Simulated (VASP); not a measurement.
# Rh (Fm-3m) in VASP: notebook

Aim: see how the results for Rh move with the level of theory and the settings. Levels: LDA, PBEsol. Tasks: elastic constants.

Program: VASP 6.6.1. These are calculated values, not measurements. Logs are shortened: lines on timing, memory, paths and dates and some standing lists are left out, and cuts for length are marked.

## Step 1: The cell of the first run

The structure is cubic, space group Fm-3m (No. 225). The conventional cell has a = 3.796 Å, b = 3.796 Å, c = 3.796 Å, α = 90.00°, β = 90.00°, γ = 90.00°. Rh (site symmetry m-3m) has 12 Rh at 2.68 Å within 3.5 Å.

## Step 2: Elastic constants, LDA

File INCAR:

```
SYSTEM = Rh
PREC = Accurate
ENCUT = 600
EDIFF = 1E-8
ISMEAR = -1
SIGMA = 0.05
LREAL = .FALSE.
LASPH = .TRUE.
NELM = 80
ALGO = Fast
ISIF = 3
LWAVE = .FALSE.
LCHARG = .TRUE.
GGA = CA
IBRION = 6
NFREE = 2
POTIM = 0.015
NSW = 1
```

File KPOINTS:

```
Automatic mesh
0
G
  9 9 9
  0 0 0
```

File POSCAR:

```
Rh
1.0
    0.0000000000      1.8978500000      1.8978500000
    1.8978500000      0.0000000000      1.8978500000
    1.8978500000      1.8978500000      0.0000000000
Rh
1
Direct
    0.0000000000      0.0000000000      0.0000000000
```

Potentials or basis: VASP PAW LDA potentials, release 64 (Rh_pv).

On the command line:

```sh
$ cat potpaw_LDA.64/Rh_pv/POTCAR > POTCAR
$ mpirun -np 1 vasp_std > vasp.out
```

OUTCAR:

```text
SYSTEM = Rh
   PREC = Accurate
   ENCUT = 600
   EDIFF = 1E-8
   ISMEAR = -1
   LREAL = .FALSE.
   LASPH = .TRUE.
   NELM = 80
   ISIF = 3
   GGA = CA
   IBRION = 6
   NFREE = 2
   POTIM = 0.015
   NSW = 1

 ion  position               nearest neighbor table
   1  0.000  0.000  0.000-

  LATTYP: Found a face centered cubic cell.
 ALAT       =     3.7957000000

  Lattice vectors:

 A1 = (   0.0000000000,   1.8978500000,   1.8978500000)
 A2 = (   1.8978500000,   0.0000000000,   1.8978500000)
 A3 = (   1.8978500000,   1.8978500000,   0.0000000000)

Analysis of symmetry for initial positions (statically):
=====================================================================
 Subroutine PRICEL returns:
 Original cell was already a primitive cell.

 Routine SETGRP: Setting up the symmetry group for a
 face centered cubic supercell.

 Subroutine GETGRP returns: Found 48 space group operations
 (whereof 48 operations were pure point group operations)
 out of a pool of 48 trial point group operations.

The static configuration has the point symmetry O_h .

Analysis of symmetry for dynamics (positions and initial velocities):
=====================================================================
 Subroutine PRICEL returns:
 Original cell was already a primitive cell.

 Routine SETGRP: Setting up the symmetry group for a
 face centered cubic supercell.

 Subroutine GETGRP returns: Found 48 space group operations
 (whereof 48 operations were pure point group operations)
 out of a pool of 48 trial point group operations.

The dynamic configuration has the point symmetry O_h .

 Subroutine INISYM returns: Found 48 space group operations
 (whereof 48 operations are pure point group operations),
 and found     1 'primitive' translations

----------------------------------------------------------------------------------------

[... 340 lines left out ...]
      5       8.6727      2.00000
      6       8.6727      2.00000
      7       8.6727      2.00000
      8      10.8036      2.00000
      9      10.8036      2.00000
     10      27.7706      0.00000
     11      32.1125      0.00000
[... 309 lines left out ...]
 k-point    24 :       0.4444    0.4444    0.0000
  band No.  band energies     occupation
      1     -35.0716      2.00000
      2     -34.6471      2.00000
      3     -34.6471      2.00000
      4       5.4970      2.00000
      5       5.8447      2.00000
      6      12.3126      0.00002
      7      12.6096      0.00000
      8      12.6096      0.00000
      9      14.3693      0.00000
     10      24.9083      0.00000
     11      25.4274      0.00000

 [... further k-points ...]

------------------------ aborting loop because EDIFF is reached ----------------------------------------

  FORCE on cell =-STRESS in cart. coord.  units (eV):
  Direction    XX          YY          ZZ          XY          YZ          ZX
  --------------------------------------------------------------------------------------
  -------------------------------------------------------------------------------------
  Total       -0.7638919     -0.7638919     -0.7638919      0.0000000      0.0000000      0.0000000
  in kB      -89.5213897    -89.5213897    -89.5213897      0.0000000      0.0000000      0.0000000
  external PRESSURE =     -89.5213897 kB  Pullay stress =       0.0000000 kB
[... 16 lines left out ...]
  FREE ENERGIE OF THE ION-ELECTRON SYSTEM (eV)
  ---------------------------------------------------
  free  energy   TOTEN  =        -8.6709618154 eV

  energy  without entropy=       -8.6621325393  energy(sigma->0) =       -8.66654718

 INTERNAL STRAIN TENSORS FROM STRAINED CELLS
 ============================================

 INTERNAL STRAIN TENSOR FOR ION    1 for displacements in x,y,z  (eV/Angst):
          X           Y           Z          XY          YZ          ZX
  --------------------------------------------------------------------------------
  x    -0.00000     0.00000     0.00000     0.00000     0.00000     0.00000
  y     0.00000     0.00000    -0.00000     0.00000    -0.00000     0.00000
  z     0.00000    -0.00000     0.00000    -0.00000     0.00000     0.00000

 INTERNAL STRAIN TENSORS FROM DISPLACED ATOMS
 ============================================

 INTERNAL STRAIN TENSOR FOR ION    1 for displacements in x,y,z  (eV/Angst):
          X           Y           Z          XY          YZ          ZX
  --------------------------------------------------------------------------------
  x     0.00000     0.00000     0.00000     0.00000     0.00000     0.00000
  y     0.00000     0.00000     0.00000     0.00000     0.00000     0.00000
  z     0.00000     0.00000     0.00000     0.00000     0.00000     0.00000

 Eigenvectors and eigenvalues of the dynamical matrix
 ----------------------------------------------------

   1 f/i=    0.000000 THz     0.000000 2PiTHz    0.000000 cm-1     0.000000 meV
             X         Y         Z           dx          dy          dz
      0.000000  0.000000  0.000000     1.000000    0.000000    0.000000

   2 f/i=    0.000000 THz     0.000000 2PiTHz    0.000000 cm-1     0.000000 meV
             X         Y         Z           dx          dy          dz
      0.000000  0.000000  0.000000     0.000000    1.000000    0.000000

   3 f/i=    0.000000 THz     0.000000 2PiTHz    0.000000 cm-1     0.000000 meV
             X         Y         Z           dx          dy          dz
      0.000000  0.000000  0.000000     0.000000    0.000000    1.000000

--------------------------------------------------------------------------------------------------------

 ELASTIC MODULI CONTR FROM IONIC RELAXATION (kBar)
 Direction    XX          YY          ZZ          XY          YZ          ZX
 --------------------------------------------------------------------------------
 XX           0.0000      0.0000      0.0000      0.0000      0.0000      0.0000
 YY           0.0000      0.0000      0.0000      0.0000      0.0000      0.0000
 ZZ           0.0000      0.0000      0.0000      0.0000      0.0000      0.0000
 XY           0.0000      0.0000      0.0000      0.0000      0.0000      0.0000
 YZ           0.0000      0.0000      0.0000      0.0000      0.0000      0.0000
 ZX           0.0000      0.0000      0.0000      0.0000      0.0000      0.0000
 --------------------------------------------------------------------------------

 TOTAL ELASTIC MODULI (kBar)
 Direction    XX          YY          ZZ          XY          YZ          ZX
 --------------------------------------------------------------------------------
 XX        4677.8919   1852.2037   1852.2037      0.0000      0.0000     -0.0000
 YY        1852.2037   4677.8919   1852.2037      0.0000      0.0000     -0.0000
 ZZ        1852.2037   1852.2037   4677.8919      0.0000      0.0000     -0.0000
 XY           0.0000      0.0000      0.0000   2111.4057     -0.0000      0.0000
 YZ           0.0000      0.0000      0.0000     -0.0000   2111.4057     -0.0000
 ZX          -0.0000     -0.0000     -0.0000      0.0000     -0.0000   2111.4057
 --------------------------------------------------------------------------------
```

OSZICAR:

```text
N       E                     dE             d eps       ncg     rms          rms(c)
DAV:   1     0.124199725478E+03    0.12420E+03   -0.10110E+04   770   0.163E+03
DAV:   2    -0.764559889513E+01   -0.13185E+03   -0.12544E+03   791   0.409E+02
DAV:   3    -0.925273476492E+01   -0.16071E+01   -0.16004E+01   896   0.514E+01
[... 201 lines left out ...]
RMM:   6    -0.867096076276E+01   -0.19597E-04   -0.19590E-04   975   0.128E-01    0.198E-03
RMM:   7    -0.867096166026E+01   -0.89750E-06   -0.10031E-05   817   0.332E-02    0.619E-04
RMM:   8    -0.867096178757E+01   -0.12731E-06   -0.13148E-06   881   0.136E-02    0.601E-04
RMM:   9    -0.867096181167E+01   -0.24100E-07   -0.24236E-07   697   0.573E-03    0.803E-04
RMM:  10    -0.867096181537E+01   -0.36976E-08   -0.71490E-08   572   0.323E-03
  15 F= -.86709618E+01 E0= -.86665472E+01  d E =-.882928E-02
```

stdout:

```text
POSCAR found type information on POSCAR Rh
 POSCAR found :  1 types and       1 ions
 scaLAPACK will be used
 LDA part: xc-table for (Slater(with rela. corr.)+CA(PZ))
 , standard interpolation
 POSCAR, INCAR and KPOINTS ok, starting setup
 FFT: planning ... GRIDC
 FFT: planning ... GRID_SOFT
 FFT: planning ... GRID
 WAVECAR not read
 entering main loop
 Found     1 degrees of freedom:
 Adding 6 more for cell shape distortion
 Finite differences POTIM= 0.01500 DOF=   7
 bond charge predicted
 Finite differences progress:
 bond charge predicted
 Finite differences progress:
 bond charge predicted
 Finite differences progress:
 bond charge predicted
 Finite differences progress:
 bond charge predicted
 Finite differences progress:
 bond charge predicted
 Finite differences progress:
 bond charge predicted
 Finite differences progress:
 bond charge predicted
 Finite differences progress:
 bond charge predicted
 Finite differences progress:
 bond charge predicted
 Finite differences progress:
 bond charge predicted
 Finite differences progress:
 bond charge predicted
 Finite differences progress:
 bond charge predicted
 Finite differences progress:
 bond charge predicted
 Finite differences progress:
```

It took 1.8 min on 1 thread of Intel Xeon 6975P-C (Granite Rapids), shared host; peak memory 0.2 GiB.

Results:

```
Elastic constants C11, C12, C44 : 459, 176, 211 GPa
Voigt bulk modulus              : 270 GPa
```

Elastic tensor in Voigt notation (GPa, in the Cartesian axes of the cell as first typed):
```
459 176 176   0   0   0
176 459 176   0   0   0
176 176 459   0   0   0
  0   0   0 211   0   0
  0   0   0   0 211   0
  0   0   0   0   0 211
```

Clamped-ion elastic tensor (GPa):
```
459 176 176   0   0   0
176 459 176   0   0   0
176 176 459   0   0   0
  0   0   0 211   0   0
  0   0   0   0 211   0
  0   0   0   0   0 211
```

Pressure term: the cell is under a tension of 9.0 GPa (a pressure of −9.0 GPa), the mean of the first three numbers on OUTCAR's first "in kB" line. That line isn't among those quoted here. With IBRION = 6, VASP's tables follow a convention in which the nine constants of the upper-left block (C11, C12, …, C33) lack the cell's pressure, while stability, moduli and sound speeds follow from the slopes of stress against strain, which include it. So 9.0 GPa was taken from those nine, and the others, such as C44, are unchanged. That makes C11 459 GPa in place of 468, and the Voigt bulk modulus 270 GPa in place of 279. The table in the OUTCAR excerpt is as VASP printed it.

Caveat: the cell is under stress, which shifts elastic constants.

## Step 3: Elastic constants, PBEsol

File INCAR:

```
ALGO = Fast
EDIFF = 1E-8
ENCUT = 600
GGA = PS
IBRION = 6
ISIF = 3
ISMEAR = -1
LASPH = T
LCHARG = T
LREAL = F
LWAVE = F
NBANDS = 14
NELM = 80
NFREE = 2
NSW = 1
POTIM = 0.015
PREC = Accurate
SIGMA = 0.05
```

File KPOINTS:

```
k-points
0
Gamma
  9 9 9
```

POSCAR is that of step 2.

Potentials or basis: VASP PAW PBE potentials, release 64 (Rh_pv).

On the command line:

```sh
$ cat potpaw_PBE.64/Rh_pv/POTCAR > POTCAR
$ mpirun -np 1 vasp_std > vasp.out
```

OUTCAR:

```text
EDIFF = 1E-8
   ENCUT = 600
   GGA = PS
   IBRION = 6
   ISIF = 3
   ISMEAR = -1
   LASPH = T
   LREAL = F
   NELM = 80
   NFREE = 2
   NSW = 1
   POTIM = 0.015
   PREC = Accurate

 ion  position               nearest neighbor table
   1  0.000  0.000  0.000-

  LATTYP: Found a face centered cubic cell.
 ALAT       =     3.7957000000

  Lattice vectors:

 A1 = (   0.0000000000,   1.8978500000,   1.8978500000)
 A2 = (   1.8978500000,   0.0000000000,   1.8978500000)
 A3 = (   1.8978500000,   1.8978500000,   0.0000000000)

Analysis of symmetry for initial positions (statically):
[... 33 lines left out ...]
                                     Primitive cell

[... 779 lines left out ...]
  x     0.00000     0.00000    -0.00000     0.00000     0.00000    -0.00000
  y     0.00000    -0.00000     0.00000    -0.00000    -0.00000     0.00000
  z    -0.00000    -0.00000     0.00000     0.00000    -0.00000     0.00000

 INTERNAL STRAIN TENSORS FROM DISPLACED ATOMS
 ============================================

 INTERNAL STRAIN TENSOR FOR ION    1 for displacements in x,y,z  (eV/Angst):
          X           Y           Z          XY          YZ          ZX
  --------------------------------------------------------------------------------
  x     0.00000     0.00000     0.00000     0.00000     0.00000     0.00000
  y     0.00000     0.00000     0.00000     0.00000     0.00000     0.00000
  z     0.00000     0.00000     0.00000     0.00000     0.00000     0.00000

 Eigenvectors and eigenvalues of the dynamical matrix
 ----------------------------------------------------

   1 f/i=    0.000000 THz     0.000000 2PiTHz    0.000000 cm-1     0.000000 meV
             X         Y         Z           dx          dy          dz
      0.000000  0.000000  0.000000     0.501036   -0.865426    0.000000

   2 f/i=    0.000000 THz     0.000000 2PiTHz    0.000000 cm-1     0.000000 meV
             X         Y         Z           dx          dy          dz
      0.000000  0.000000  0.000000    -0.865426   -0.501036    0.000000

   3 f/i=    0.000000 THz     0.000000 2PiTHz    0.000000 cm-1     0.000000 meV
             X         Y         Z           dx          dy          dz
      0.000000  0.000000  0.000000     0.000000    0.000000    1.000000

--------------------------------------------------------------------------------------------------------

 ELASTIC MODULI CONTR FROM IONIC RELAXATION (kBar)
 Direction    XX          YY          ZZ          XY          YZ          ZX
 --------------------------------------------------------------------------------
 XX           0.0000      0.0000      0.0000      0.0000      0.0000      0.0000
 YY           0.0000      0.0000      0.0000      0.0000      0.0000      0.0000
 ZZ           0.0000      0.0000      0.0000      0.0000      0.0000      0.0000
 XY           0.0000      0.0000      0.0000      0.0000      0.0000      0.0000
 YZ           0.0000      0.0000      0.0000      0.0000      0.0000      0.0000
 ZX           0.0000      0.0000      0.0000      0.0000      0.0000      0.0000
 --------------------------------------------------------------------------------

 TOTAL ELASTIC MODULI (kBar)
 Direction    XX          YY          ZZ          XY          YZ          ZX
 --------------------------------------------------------------------------------
 XX        4716.8898   1867.2183   1867.2183      0.0000      0.0000     -0.0000
 YY        1867.2183   4716.8898   1867.2183      0.0000      0.0000      0.0000
 ZZ        1867.2183   1867.2183   4716.8898      0.0000      0.0000     -0.0000
 XY           0.0000      0.0000      0.0000   2159.8214     -0.0000      0.0000
 YZ           0.0000      0.0000      0.0000     -0.0000   2159.8214      0.0000
 ZX          -0.0000      0.0000     -0.0000      0.0000      0.0000   2159.8214
 --------------------------------------------------------------------------------
```

OSZICAR:

```text
N       E                     dE             d eps       ncg     rms          rms(c)
DAV:   1     0.126681924146E+03    0.12668E+03   -0.92429E+03   980   0.127E+03
DAV:   2    -0.720345133876E+01   -0.13389E+03   -0.12829E+03  1082   0.359E+02
DAV:   3    -0.878273733486E+01   -0.15793E+01   -0.15766E+01  1136   0.427E+01
[... 200 lines left out ...]
RMM:   6    -0.813486886188E+01   -0.23308E-05   -0.26748E-05   980   0.632E-02    0.144E-03
RMM:   7    -0.813486954419E+01   -0.68231E-06   -0.67689E-06   979   0.303E-02    0.284E-04
RMM:   8    -0.813486970605E+01   -0.16186E-06   -0.14617E-06   943   0.136E-02    0.277E-04
RMM:   9    -0.813486974781E+01   -0.41758E-07   -0.40451E-07   721   0.672E-03    0.212E-04
RMM:  10    -0.813486975669E+01   -0.88785E-08   -0.90440E-08   660   0.317E-03
  15 F= -.81348698E+01 E0= -.81304482E+01  d E =-.884303E-02
```

It took 2.8 min on 1 thread of Intel Xeon 6975P-C (Granite Rapids), shared host; peak memory 0.21 GiB.

What came out:

```
Elastic constants C11, C12, C44 : 468, 183, 216 GPa
Voigt bulk modulus              : 278 GPa
```

Elastic tensor in Voigt notation (GPa, in the Cartesian axes of the cell as first typed):
```
468 183 183   0   0   0
183 468 183   0   0   0
183 183 468   0   0   0
  0   0   0 216   0   0
  0   0   0   0 216   0
  0   0   0   0   0 216
```

Clamped-ion elastic tensor (GPa):
```
468 183 183   0   0   0
183 468 183   0   0   0
183 183 468   0   0   0
  0   0   0 216   0   0
  0   0   0   0 216   0
  0   0   0   0   0 216
```

Pressure term: here the cell is under a tension of 3.7 GPa (a pressure of −3.7 GPa), so 3.7 GPa was taken from the nine constants of the upper-left block (C11, C12, …, C33). That makes C11 468 GPa in place of 472, and the Voigt bulk modulus 278 GPa in place of 282. The table in the OUTCAR excerpt is as VASP printed it.

Caveat: the cell is under stress, which shifts elastic constants; the PAW data sets were made with another functional, which shifts forces and pressure a little.
